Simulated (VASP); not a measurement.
# Cs2LiVF6 (Fm-3m) in VASP: single point with PBE

Aim: the single point of Cs2LiVF6 with PBE.

Everything below comes from runs of VASP 6.6.1. Logs are shortened: lines on timing, memory, paths and dates and some standing lists are left out, and cuts for length are marked.

## (1) The cell of the first run

The structure is cubic, space group Fm-3m (No. 225). Conventional cell: a = 8.565 Å, b = 8.565 Å, c = 8.565 Å, α = 90.00°, β = 90.00°, γ = 90.00°. F (site symmetry 4mm) has 1 V at 1.84 Å and 1 Li at 2.44 Å within 2.5 Å. Li (site symmetry m-3m) has 6 F at 2.44 Å within 3.2 Å. Within 2.4 Å of V (site symmetry m-3m) lie 6 F at 1.84 Å. Cs (site symmetry -43m) has 12 F at 3.04 Å and 4 Li at 3.71 Å and 4 V at 3.71 Å within 4.0 Å.

## (2) Single point, PBE

File POSCAR:

```
Cs2LiVF6
1.0
    0.0000000000      4.2824210000      4.2824210000
    4.2824210000      0.0000000000      4.2824210000
    4.2824210000      4.2824210000      0.0000000000
F Li V Cs
6 1 1 2
Direct
    0.7850000000      0.2150000000      0.2150000000
    0.2150000000      0.7850000000      0.2150000000
    0.2150000000      0.7850000000      0.7850000000
    0.7850000000      0.2150000000      0.7850000000
    0.2150000000      0.2150000000      0.7850000000
    0.7850000000      0.7850000000      0.2150000000
    0.5000000000      0.5000000000      0.5000000000
    0.0000000000      0.0000000000      0.0000000000
    0.2500000000      0.2500000000      0.2500000000
    0.7500000000      0.7500000000      0.7500000000
```

File INCAR.step1:

```
SYSTEM = Cs2LiVF6
PREC = Accurate
ENCUT = 520
EDIFF = 1E-7
ISMEAR = -1
SIGMA = 0.0246
LREAL = .FALSE.
LASPH = .TRUE.
NELM = 60
ALGO = Normal
ISIF = 2
LWAVE = .FALSE.
LCHARG = .TRUE.
LMAXMIX = 4
GGA = PE
NBANDS = 49
```

File KPOINTS.step1:

```
Automatic mesh
0
G
  7 7 7
  0 0 0
```

File INCAR.step2:

```
SYSTEM = Cs2LiVF6
PREC = Accurate
ENCUT = 520
EDIFF = 1E-7
ISMEAR = -5
SIGMA = 0.0246
LREAL = .FALSE.
LASPH = .TRUE.
NELM = 60
ALGO = Normal
ISIF = 2
LWAVE = .FALSE.
LCHARG = .FALSE.
LMAXMIX = 4
GGA = PE
LORBIT = 10
NEDOS = 1001
ICHARG = 11
```

File KPOINTS.step2:

```
Automatic mesh
0
G
  11 11 11
  0 0 0
```

Potentials or basis: VASP PAW PBE potentials, release 64 (F, Li_sv, V_sv, Cs_sv).

Started as:

```
cat potpaw_PBE.64/F/POTCAR potpaw_PBE.64/Li_sv/POTCAR potpaw_PBE.64/V_sv/POTCAR potpaw_PBE.64/Cs_sv/POTCAR > POTCAR
cp INCAR.step1 INCAR
cp KPOINTS.step1 KPOINTS
mpirun -np 1 vasp_std > vasp.out
cp INCAR.step2 INCAR
cp KPOINTS.step2 KPOINTS
mpirun -np 1 vasp_std > vasp.out
```

OUTCAR:

```text
SYSTEM = Cs2LiVF6
   PREC = Accurate
   ENCUT = 520
   EDIFF = 1E-7
   ISMEAR = -5
   LREAL = .FALSE.
   LASPH = .TRUE.
   NELM = 60
   ISIF = 2
   GGA = PE
   LORBIT = 10
   ICHARG = 11

 ion  position               nearest neighbor table
   1  0.785  0.215  0.215-   8 1.84
   2  0.215  0.785  0.215-   8 1.84
   3  0.215  0.785  0.785-   8 1.84
   4  0.785  0.215  0.785-   8 1.84
   5  0.215  0.215  0.785-   8 1.84
   6  0.785  0.785  0.215-   8 1.84
   7  0.500  0.500  0.500-
   8  0.000  0.000  0.000-   1 1.84   2 1.84   3 1.84   4 1.84   5 1.84   6 1.84
   9  0.250  0.250  0.250-
  10  0.750  0.750  0.750-

  LATTYP: Found a face centered cubic cell.
 ALAT       =     8.5648420000

  Lattice vectors:

 A1 = (   0.0000000000,   4.2824210000,   4.2824210000)
 A2 = (   4.2824210000,   0.0000000000,   4.2824210000)
 A3 = (   4.2824210000,   4.2824210000,   0.0000000000)

Analysis of symmetry for initial positions (statically):
=====================================================================
 Subroutine PRICEL returns:
 Original cell was already a primitive cell.

 Routine SETGRP: Setting up the symmetry group for a
 face centered cubic supercell.

 Subroutine GETGRP returns: Found 48 space group operations
 (whereof 48 operations were pure point group operations)
 out of a pool of 48 trial point group operations.

The static configuration has the point symmetry O_h .

Analysis of symmetry for dynamics (positions and initial velocities):
=====================================================================
 Subroutine PRICEL returns:
 Original cell was already a primitive cell.

 Routine SETGRP: Setting up the symmetry group for a
 face centered cubic supercell.

 Subroutine GETGRP returns: Found 48 space group operations
 (whereof 48 operations were pure point group operations)
 out of a pool of 48 trial point group operations.

The dynamic configuration has the point symmetry O_h .

 Subroutine INISYM returns: Found 48 space group operations
 (whereof 48 operations are pure point group operations),
 and found     1 'primitive' translations

----------------------------------------------------------------------------------------

                                     Primitive cell

  volume of cell :     157.0717

  direct lattice vectors                    reciprocal lattice vectors
     0.000000000  4.282421000  4.282421000    -0.116756386  0.116756386  0.116756386
     4.282421000  0.000000000  4.282421000     0.116756386 -0.116756386  0.116756386
     4.282421000  4.282421000  0.000000000     0.116756386  0.116756386 -0.116756386

  length of vectors
     6.056257858  6.056257858  6.056257858     0.202227993  0.202227993  0.202227993

  position of ions in fractional coordinates (direct lattice)
     0.785000000  0.215000000  0.215000000
     0.215000000  0.785000000  0.215000000
     0.215000000  0.785000000  0.785000000
     0.785000000  0.215000000  0.785000000
     0.215000000  0.215000000  0.785000000
     0.785000000  0.785000000  0.215000000
     0.500000000  0.500000000  0.500000000
     0.000000000  0.000000000  0.000000000
     0.250000000  0.250000000  0.250000000
     0.750000000  0.750000000  0.750000000

  ion indices of the primitive-cell ions
   primitive index   ion index
                 1           1
                 2           2
                 3           3
                 4           4
                 5           5
                 6           6
                 7           7
                 8           8
                 9           9
                10          10

----------------------------------------------------------------------------------------

 KPOINTS: Automatic mesh

Automatic generation of k-mesh.
 Grid dimensions read from file:
 generate k-points for:   11   11   11

 Generating k-lattice:

  Cartesian coordinates                     Fractional coordinates (reciprocal lattice)
    -0.010614217  0.010614217  0.010614217     0.090909091  0.000000000  0.000000000
     0.010614217 -0.010614217  0.010614217     0.000000000  0.090909091  0.000000000
     0.010614217  0.010614217 -0.010614217     0.000000000  0.000000000  0.090909091

  Length of vectors
     0.018384363  0.018384363  0.018384363

  Shift w.r.t. Gamma in fractional coordinates (k-lattice)
     0.000000000  0.000000000  0.000000000

 TETIRR: Found    201 inequivalent tetrahedra from     7986

 Subroutine IBZKPT returns following result:
 ===========================================

 Found     56 irreducible k-points:

 Following reciprocal coordinates:
            Coordinates               Weight
  0.000000  0.000000  0.000000      1.000000
  0.090909  0.000000  0.000000      8.000000
  0.181818  0.000000  0.000000      8.000000
  0.272727  0.000000  0.000000      8.000000
  0.363636  0.000000  0.000000      8.000000
  0.454545  0.000000  0.000000      8.000000
[... 16 lines left out ...]
 -0.272727  0.181818  0.000000     24.000000
 -0.181818  0.181818  0.000000     12.000000
 [... further k-points ...]
   k-points           NKPTS =     56   k-points in BZ     NKDIM =     56   number of bands    NBANDS=     45
   number of dos      NEDOS =   1001   number of ions     NIONS =     10
   total plane-waves  NPLWV = 110592
   dimension x,y,z NGX =    48 NGY =   48 NGZ =   48
   dimension x,y,z NGXF=    96 NGYF=   96 NGZF=   96
   ions per type =               6   1   1   2
   NGX,Y,Z   is equivalent  to a cutoff of  13.18, 13.18, 13.18 a.u.
   NGXF,Y,Z  is equivalent  to a cutoff of  26.35, 26.35, 26.35 a.u.
 SYSTEM =  Cs2LiVF6
   PREC   = accura    normal or accurate (medium, high low for compatibility)
   ISTART =      0    job   : 0-new  1-cont  2-samecut
   ICHARG =     11    charge: 1-file 2-atom 10-const
   ISPIN  =      1    spin polarized calculation?
   LNONCOLLINEAR =      F non collinear calculations
   LSORBIT =      F    spin-orbit coupling
   LASPH  =      T    aspherical Exc in radial PAW
   ENCUT  =  520.0 eV  38.22 Ry    6.18 a.u.  11.26 11.26 11.26*2*pi/ulx,y,z
   NELM   =     60;   NELMIN=  2; NELMDL=  0     # of ELM steps
   EDIFF  = 0.1E-06   stopping-criterion for ELM
   LREAL  =      F    real-space projection
   EDIFFG = 0.1E-05   stopping-criterion for IOM
   NSW    =      0    number of steps for IOM
   IBRION =     -1    ionic relax: 0-MD 1-quasi-New 2-CG
   NFREE  =      0    steps in history (QN), initial steepest desc. (CG)
   ISIF   =      2    stress and relaxation
   ISYM   =      2    0-nonsym 1-usesym 2-fastsym
   POTIM  = 0.5000    time-step for ionic-motion
   TEBEG  =    0.0;   TEEND  =   0.0 temperature during run
   PSTRESS=    0.0 pullay stress
   NELECT =      76.0000    total number of electrons
   NUPDOWN=      -1.0000    fix difference up-down
   EMIN   =  10.00;   EMAX   =-10.00  energy-range for DOS
   EFERMI =   0.00;   METHOD = LEGACY
   ISMEAR =    -5;   SIGMA  =   0.02  broadening in eV -4-tet -1-fermi 0-gaus
   EFERMI_NEDOS =   21; number of points for ismear=-14 and -15
   IALGO  =     38    algorithm
   IMIX   =      4    mixing-type and parameters
     AMIX     =   0.40;   BMIX     =  1.00
     AMIX_MAG =   1.60;   BMIX_MAG =  1.00
  volume/ion in A,a.u.               =      15.71       106.00
  Fermi-wavevector in a.u.,A,eV,Ry     =   1.285227  2.428728 22.474235  1.651810
  Thomas-Fermi vector in A             =   2.417374
   LORBIT       =     10    0 simple, 1 ext, 2 COOP (PROOUT), +10 PAW based schemes
   GGA     = PE    functional components
   LHFCALC =     F    Hartree Fock is set to
   AEXX    =    0.0000 exact exchange contribution
   IVDW    =     0    specifies the selected vdW correction
   LEPSILON=     F    determine dielectric tensor
   LRPA    =     F    only Hartree local field effects (RPA)
 non-spin polarized calculation
 Fermi weights with tetrahedron method with Bloechl corrections
  energy-cutoff  :      520.00
  volume of cell :      157.07
 maximum number of plane-waves:      4279
 NGX is ok and might be reduce to    48

 number of electron      76.0000018 magnetization

 Free energy of the ion-electron system (eV)
  ---------------------------------------------------
  ext. energy  EPLUGINS =         0.00000000
  ---------------------------------------------------
  free energy    TOTEN  =       -49.80214232 eV

  energy without entropy =      -49.80214232  energy(sigma->0) =      -49.80214232

 E-fermi :   5.1005     XC(G=0):  -9.4612

 val. band max:        5.1013347847   @ k =  -0.3636   0.0909   0.0000
 cond. band min:       5.0986030193   @ k =   0.1818   0.0000   0.0000
 fundamental gap:     -0.0027317654
 Fermi energy:         5.1004745727

 k-point     1 :       0.0000    0.0000    0.0000
  band No.  band energies     occupation
      1     -60.8094      2.00000
      2     -44.6604      2.00000
      3     -34.8582      2.00000
      4     -34.8582      2.00000
      5     -34.8582      2.00000
      6     -21.3432      2.00000
[... 37 lines left out ...]
     44       7.8058      0.00000
     45       7.8058      0.00000

 k-point     2 :       0.0909    0.0000    0.0000
  band No.  band energies     occupation
      1     -60.8094      2.00000
      2     -44.6604      2.00000
      3     -34.8582      2.00000
      4     -34.8582      2.00000
      5     -34.8582      2.00000
      6     -21.3364      2.00000
[... 37 lines left out ...]
     44       7.8394      0.00000
     45       7.8427      0.00000

 k-point     3 :       0.1818    0.0000    0.0000
  band No.  band energies     occupation
      1     -60.8094      2.00000
      2     -44.6604      2.00000
      3     -34.8582      2.00000
      4     -34.8582      2.00000
      5     -34.8582      2.00000
      6     -21.3181      2.00000
[... 37 lines left out ...]
     44       7.9714      0.00000
     45       7.9969      0.00000

 k-point     4 :       0.2727    0.0000    0.0000
  band No.  band energies     occupation
      1     -60.8094      2.00000
      2     -44.6604      2.00000
      3     -34.8582      2.00000
      4     -34.8582      2.00000
      5     -34.8582      2.00000
      6     -21.2928      2.00000
[... 901 lines left out ...]
     44       8.5586      0.00000
     45       8.8824      0.00000

 k-point    23 :      -0.2727    0.1818    0.0000
  band No.  band energies     occupation
      1     -60.8094      2.00000
      2     -44.6604      2.00000
      3     -34.8582      2.00000
      4     -34.8582      2.00000
      5     -34.8582      2.00000
      6     -21.2612      2.00000
[... 37 lines left out ...]
     44       8.5022      0.00000
     45       8.6521      0.00000

 k-point    24 :      -0.1818    0.1818    0.0000
  band No.  band energies     occupation
      1     -60.8094      2.00000
      2     -44.6604      2.00000
      3     -34.8582      2.00000
      4     -34.8582      2.00000
      5     -34.8582      2.00000
      6     -21.2841      2.00000
[... 37 lines left out ...]
     44       8.3268      0.00000
     45       8.4670      0.00000

 [... further k-points ...]

------------------------ aborting loop because EDIFF is reached ----------------------------------------

  FORCE on cell =-STRESS in cart. coord.  units (eV):
  Direction    XX          YY          ZZ          XY          YZ          ZX
  --------------------------------------------------------------------------------------
  -------------------------------------------------------------------------------------
  Total       10.3897846     10.3897846     10.3897846      0.0000000      0.0000000      0.0000000
  in kB      105.9788131    105.9788131    105.9788131      0.0000000      0.0000000      0.0000000
  external PRESSURE =     105.9788131 kB  Pullay stress =       0.0000000 kB

 VOLUME and BASIS-vectors are now :
 -----------------------------------------------------------------------------
  energy-cutoff  :      520.00
  volume of cell :      157.07
      direct lattice vectors                 reciprocal lattice vectors
     0.000000000  4.282421000  4.282421000    -0.116756386  0.116756386  0.116756386
     4.282421000  0.000000000  4.282421000     0.116756386 -0.116756386  0.116756386
     4.282421000  4.282421000  0.000000000     0.116756386  0.116756386 -0.116756386

 POSITION                                       TOTAL-FORCE (eV/Angst)
 -----------------------------------------------------------------------------------
      1.84144      4.28242      4.28242         2.890001     -0.000000     -0.000000
      4.28242      1.84144      4.28242         0.000000      2.890001     -0.000000
      6.72340      4.28242      4.28242        -2.890001     -0.000000     -0.000000
      4.28242      6.72340      4.28242         0.000000     -2.890001     -0.000000
      4.28242      4.28242      1.84144         0.000000     -0.000000      2.890001
      4.28242      4.28242      6.72340         0.000000     -0.000000     -2.890001
      4.28242      4.28242      4.28242         0.000000     -0.000000     -0.000000
      0.00000      0.00000      0.00000         0.000000     -0.000000     -0.000000
      2.14121      2.14121      2.14121         0.000000     -0.000000      0.000000
      6.42363      6.42363      6.42363         0.000000     -0.000000      0.000000
 -----------------------------------------------------------------------------------
    total drift:                                0.000000     -0.000000     -0.000000

  FREE ENERGIE OF THE ION-ELECTRON SYSTEM (eV)
  ---------------------------------------------------
  free  energy   TOTEN  =       -49.8021423224 eV

  energy  without entropy=      -49.8021423224  energy(sigma->0) =      -49.80214232

 total charge

# of ion       s       p       d       tot
------------------------------------------
    1        1.738   4.384   0.000   6.122
    2        1.738   4.384   0.000   6.122
    3        1.738   4.384   0.000   6.122
    4        1.738   4.384   0.000   6.122
    5        1.738   4.384   0.000   6.122
    6        1.738   4.384   0.000   6.122
    7        1.992   0.014   0.000   2.005
    8        2.262   6.334   3.172  11.769
    9        1.837   4.735   0.040   6.613
   10        1.837   4.735   0.040   6.613
--------------------------------------------------
tot         18.355  42.124   3.252  63.732
```

It took 8 min on 1 thread of Intel Xeon Platinum 8259CL at 2.50GHz (Skylake/Cascade Lake), shared host; peak memory 0.52 GiB.

What came out:

```yaml
Valence_electrons_inside_the_program's_atomic_spheres: F 6.12; Li 2.00; V 11.77; Cs 6.61
```

Levels at points of the mesh, in eV from the Fermi level:
| k point | band 34 | band 35 | band 36 | band 37 | band 38 | band 39 | band 40 | band 41 | band 42 | band 43 |
| --- | --- | --- | --- | --- | --- | --- | --- | --- | --- | --- |
| (0.00, 0.00, 0.00) | -6.48 | -6.34 | -6.34 | -6.34 | -0.01 | -0.01 | -0.01 | 1.26 | 2.23 | 2.23 |

Caveat: the cutoff is under 1.25 times the usual one of these potentials, so pressure, stress and relaxed cells hold a basis-set (Pulay) error; spin-orbit coupling is left out, which moves the levels of the heavy elements; the run has no spin polarisation; semilocal functionals often make such compounds metallic where correlation or magnetic order opens a gap, which also shifts bond lengths.
